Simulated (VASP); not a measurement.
Here is a VASP 6.6.1 calculation.

The input INCAR:

```
SYSTEM = In4AsN3
  PREC = Accurate
  ENCUT = 600
  EDIFF = 1E-6
  ISMEAR = -1
  SIGMA = 0.02
  LREAL = .FALSE.
  LASPH = .TRUE.
  NELM = 120
  ALGO = Normal
  ISIF = 2
  LWAVE = .FALSE.
  LCHARG = .FALSE.
  GGA = PE
  NBANDS = 46
  GGA_COMPAT = .FALSE.
```

KPOINTS

```
regular mesh
0
G
  6 4 4
  0 0 0
```

Contents of POSCAR:

```
In4AsN3
1.0
    3.6986532683      0.0000000000      0.0000000000
    0.0000000000      3.8093783961      5.4087317428
    0.0000000000     -3.8093783961      5.4087317428
N As In
3 1 4
Direct
    0.0000000000      0.0001739263      0.0001739263
    0.5000000000     -0.0010816785      0.5002234058
    0.5000000000      0.5002234058     -0.0010816785
    0.0000000000      0.5065983122      0.5065983122
    0.5000000000      0.8758821519      0.8758821519
    0.0000000000      0.9133263082      0.3586006308
    0.0000000000      0.3586006308      0.9133263082
    0.5000000000      0.3462769433      0.3462769433
```

Potentials or basis: VASP PAW PBE potentials, release 64 (N, As, In_d).

Launch:

```sh
$ cat potpaw_PBE.64/N/POTCAR potpaw_PBE.64/As/POTCAR potpaw_PBE.64/In_d/POTCAR > POTCAR
$ mpirun -np 1 vasp_std > vasp.out
```

(1) Estimate the pressure.

(2) What does it give for the largest force?

(3) Estimate the band gap on the k mesh.

Answers

(1) 0.1 GPa.

(2) 0.012 eV/Å.

(3) zero (bands 36 and 37 overlap by 0.35 eV).

Caveat: semilocal functionals underestimate gaps, and a narrow one can read as zero; spin-orbit coupling is left out, which moves the levels of the heavy elements.

The PBE single point behind this (8 atoms in its input) needed 5.5 min of wall time on one MPI rank of virtual AMD Turin. The host was shared with other jobs, which can slow a run.
